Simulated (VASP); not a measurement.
A run of VASP 6.6.1 is set up as follows.

INCAR

```
  PREC = Accurate
  ENCUT = 520
  EDIFF = 1E-6
  ISMEAR = 1
  SIGMA = 0.1
  LREAL = Auto
  LASPH = True
  NELM = 60
  ALGO = Normal
  ISIF = 2
  LWAVE = False
  LCHARG = False
  GGA = PE
  NBANDS = 126
```

Contents of KPOINTS:

```
Automatic mesh
0
Gamma
  7 7 4
```

The input POSCAR:

```
Ru
1.0
    5.4453429808      0.0000000581      0.0000000000
   -2.7226715407      4.7158053247      0.0000000000
    0.0000000000      0.0000000000      8.5740128137
Ru
16
Direct
    0.1666666666      0.3333333334      0.1250000000
    0.3333333334      0.1666666666      0.3750000000
    0.1666666666      0.3333333334      0.6250000000
    0.3333333334      0.1666666666      0.8750000000
    0.1666666666      0.8333333333      0.1250000000
    0.3333333334      0.6666666666      0.3750000000
    0.1666666666      0.8333333333      0.6250000000
    0.3333333334      0.6666666666      0.8750000000
    0.6666666666      0.3333333334      0.1250000000
    0.8333333333      0.1666666666      0.3750000000
    0.6666666666      0.3333333334      0.6250000000
    0.8333333333      0.1666666666      0.8750000000
    0.6666666666      0.8333333333      0.1250000000
    0.8333333333      0.6666666666      0.3750000000
    0.6666666666      0.8333333333      0.6250000000
    0.8333333333      0.6666666666      0.8750000000
```

Potentials or basis: VASP PAW PBE potentials, release 64 (Ru_pv).

Launch:

```bash
$ cat potpaw_PBE.64/Ru_pv/POTCAR > POTCAR
$ mpirun -np 1 vasp_std > vasp.out
```

(1) Estimate the band gap on the k mesh.

(2) Estimate the pressure.

## Answers

(1) zero (bands 112 and 113 overlap by 1.26 eV).

(2) 0.1 GPa.

The PBE single point behind this (16 atoms in its input) took 23 min of wall time on one MPI rank of Intel Xeon (Emerald Rapids). The host was shared with other jobs.
